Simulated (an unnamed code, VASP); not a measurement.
# GaN in VASP and in the unnamed code

Contents of INCAR:

```
SYSTEM = GaN
PREC     = Accurate       ! precision mode
ENCUT    = 520            ! plane-wave cutoff, eV
EDIFF    = 1E-7           ! SCF threshold, eV
ISMEAR   = 0              ! smearing method
SIGMA    = 0.02           ! smearing width, eV
LREAL    = .FALSE.        ! projectors in reciprocal space
LASPH    = .TRUE.         ! aspherical terms in the spheres
NELM     = 120            ! most SCF steps
ALGO     = Normal         ! electronic algorithm
ISIF     = 2              ! what is computed and relaxed
LWAVE    = .FALSE.        ! write WAVECAR
LCHARG   = .FALSE.        ! write CHGCAR
GGA      = PS             ! functional
IBRION   = 2              ! ionic algorithm
NSW      = 60             ! ionic steps
EDIFFG   = -0.002         ! ionic threshold
GGA_COMPAT= .FALSE.      
NELMIN   = 4
```

KPOINTS

```
Automatic mesh
0
G
  10 10 10
  0 0 0
```

The input POSCAR:

```
GaN
1.0
    0.0000000000      2.1794272672      2.3584596826
    2.1794272672      0.0000000000      2.3584596826
    2.1794272672      2.1794272672      0.0000000000
Ga N
1 1
Direct
    0.0000000000      0.0000000000      0.0000000000
    0.2500000000      0.2500000000      0.2500000000
```

Input for the unnamed code:

```yaml
crystal:
  lattice:
    - [0.0, 2.1794272672, 2.3584596826]
    - [2.1794272672, 0.0, 2.3584596826]
    - [2.1794272672, 2.1794272672, 0.0]
  atoms:
    - { symbol: Ga, position: [0.0, 0.0, 0.0] }
    - { symbol: "N", position: [0.25, 0.25, 0.25] }
basis:
  ecutwfc: 420
kpoints:
  mp_grid: { grid: [10, 10, 10] }
hamiltonian:
  xc: pbesol
  pseudopotentials: { kind: paw, paw: { folder: soft_1 } }
scf:
  occupations: { method: gaussian, width: 0.02 }
output:
  forces: true
  stress: true
  eigenvalues: true
relax:
  adjacent_minimum: "off"
  f_tol: 0.002
  max_steps: 40
```

Change from the starting cell: strained cell.

Alike in both runs: task relaxation of the atoms; functional PBEsol; k mesh 10 × 10 × 10; occupations gaussian, width 0.02 eV; no spin polarisation.

|  | VASP | unnamed code |
| --- | --- | --- |
| version | VASP 6.6.1 | unnamed code |
| potentials or method | VASP PAW PBE potentials, release 64 (Ga_d, N) | scalar-relativistic, plane waves, PAW |
| plane-wave cutoff (eV) | 520 | 420 |
| valence electrons in the cell | 18 | 18 |

|  | VASP | unnamed code | unnamed code less VASP |
| --- | --- | --- | --- |
| gap on the k mesh at the Fermi level, each at its own relaxed structure (eV) | 1.65 | 1.64 | -0.017 |

VASP's potentials were made for PBE, not for PBEsol, and the unnamed code warns of the same on its side. The unnamed code's warnings: stress scf threshold loose.

Noted on VASP's run: the relaxation stopped at its first step, so nothing moved.

How long it took:

- unnamed code: 1 s of wall time on 4 threads of an Intel Xeon 6975P-C (Granite Rapids), started by `dft run input.yaml --threads 4 --pin off --max-ram 10240MiB --backend cpu --events-out ev --progress --plain --runs-dir out`.

Each run was timed once on a host shared with other jobs, which can slow it. The unnamed code's time covers its whole relaxation. The unnamed code was a development build. These times show the scale of the cost.
